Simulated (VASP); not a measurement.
A run of VASP 6.6.1 is set up as follows.

Contents of POSCAR:

```
YbGa2Rh2
1.0
    0.0000000000      4.1367330000      0.0000000000
    4.1367330000      0.0000000000      0.0000000000
    2.0683670000      2.0683670000     -4.8601440000
Yb Ga Rh
1 2 2
Direct
    0.0000000000      0.0000000000      0.0000000000
    0.3750000000      0.3750000000      0.2500000000
    0.6250000000      0.6250000000      0.7500000000
    0.7500000000      0.2500000000      0.5000000000
    0.2500000000      0.7500000000      0.5000000000
```

File INCAR.step1:

```
  PREC = Accurate
  ENCUT = 520
  ISMEAR = -1
  SIGMA = 0.1
  LREAL = False
  LASPH = True
  NELM = 80
  NBANDS = 48
  GGA = PE
  ALGO = Normal
  EDIFF = 1E-4
  LWAVE = True
  LCHARG = False
```

Contents of INCAR.step2:

```
  PREC = Accurate
  ENCUT = 520
  EDIFF = 1E-7
  ISMEAR = -1
  SIGMA = 0.1
  LREAL = False
  LASPH = True
  NELM = 80
  ALGO = Normal
  ISIF = 2
  LWAVE = False
  LCHARG = True
  METAGGA = R2SCAN
  LMIXTAU = True
  LELF = True
  LVHAR = True
  NBANDS = 48
  ISTART = 1
```

File KPOINTS:

```
Automatic mesh
0
Gamma
  6 6 6
```

Potentials or basis: VASP PAW PBE potentials, release 64 (Yb, Ga_d, Rh_pv).

Run with:

```console
$ cat potpaw_PBE.64/Yb/POTCAR potpaw_PBE.64/Ga_d/POTCAR potpaw_PBE.64/Rh_pv/POTCAR > POTCAR
$ cp INCAR.step1 INCAR
$ mpirun -np 1 vasp_std > vasp.out
$ cp INCAR.step2 INCAR
$ mpirun -np 1 vasp_std > vasp.out
```

**Question.** Estimate the largest force.

**Answer.** 0.117 eV/Å.

**Question.** Predict the band gap on the k mesh.

**Answer.** Zero (band 40 reaches 7.66 eV, above the bottom of band 41 at 6.68 eV).

**Question.** Estimate the pressure.

**Answer.** 9.2 GPa.

Forces in eV/Å, atoms in the order of the input:
```
Yb   0.000  0.000  0.000
Ga   0.000  0.000  0.117
Ga   0.000  0.000 -0.117
Rh   0.000  0.000  0.000
Rh   0.000  0.000  0.000
```

Caveat: the PAW data sets were made with another functional, which shifts forces and pressure a little; spin-orbit coupling is left out, which moves the levels of the heavy elements; without U or exact exchange the f levels are misplaced, which can close gaps and shift moments and volumes. Spin polarisation is off, so any magnetic state and its effect on volume and gap are missing.

The r2SCAN single point behind this (5 atoms in its input) took 11 min of wall time on one MPI rank of Intel Xeon Platinum 8259CL (Skylake/Cascade Lake). The host was shared with other jobs, which can slow a run.
